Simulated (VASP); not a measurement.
Wanted: the native input for a VASP 6.6.1 run.

```
Task                   : single point
Functional             : revPBE
Potentials or basis    : VASP PAW PBE potentials, release 64 (Ti_sv, O)
Cutoff                 : 520 eV
k mesh                 : 8 × 8 × 6
Occupations            : fermi-dirac, width 0.05 eV
Spin                   : no spin polarisation
Dipole correction      : no
Further INCAR settings : ALGO = Normal; EDIFF = 1e-07; NBANDS = 33
```

The structure of TiO2 lies in POSCAR:

```
TiO2
1.0
    2.6991841007     -2.6992631230     -0.0198897643
    2.6991841007      2.6992631230     -0.0198897643
   -2.6621206471      0.0000000000      4.9063393603
Ti O
2 4
Direct
    0.8749322326      0.1250677674      0.7500000000
    0.1250677674      0.8749322326      0.2500000000
    0.0810015082      0.3309105310      0.1618760052
    0.9189984918      0.6690894690      0.8381239948
    0.6690894690      0.9189984918      0.3381239948
    0.3309105310      0.0810015082      0.6618760052
```

One way to write it, as run:

INCAR

```
SYSTEM = TiO2
PREC     = Accurate       ! precision mode
ENCUT    = 520            ! plane-wave cutoff, eV
EDIFF    = 1E-7           ! SCF threshold, eV
ISMEAR   = -1             ! smearing method
SIGMA    = 0.05           ! smearing width, eV
LREAL    = .False.        ! projectors in reciprocal space
LASPH    = .True.         ! aspherical terms in the spheres
NELM     = 100            ! most SCF steps
ALGO     = Normal         ! electronic algorithm
ISIF     = 2              ! what is computed and relaxed
LWAVE    = .False.        ! write WAVECAR
LCHARG   = .False.        ! write CHGCAR
GGA      = RE             ! functional
NBANDS   = 33             ! bands
```

KPOINTS

```
regular mesh
0
Gamma
  8 8 6
  0 0 0
```

Potentials or basis: VASP PAW PBE potentials, release 64 (Ti_sv, O).

Launch:

```sh
$ cat potpaw_PBE.64/Ti_sv/POTCAR potpaw_PBE.64/O/POTCAR > POTCAR
$ mpirun -np 1 vasp_std > vasp.out
```

Results of the run:

```
Pressure               : 0.6 GPa
Largest force          : 0.017 eV/Å
Band gap on the k mesh : 2.14 eV (least direct gap 2.41 eV)
```

Caveat: the PAW data sets were made with another functional, which shifts forces and pressure a little.

Run time: 2.7 min on 1 thread of Intel(R) Xeon(R) Platinum 8559C (Emerald Rapids), with other jobs on the host, peak memory 0.32 GiB.
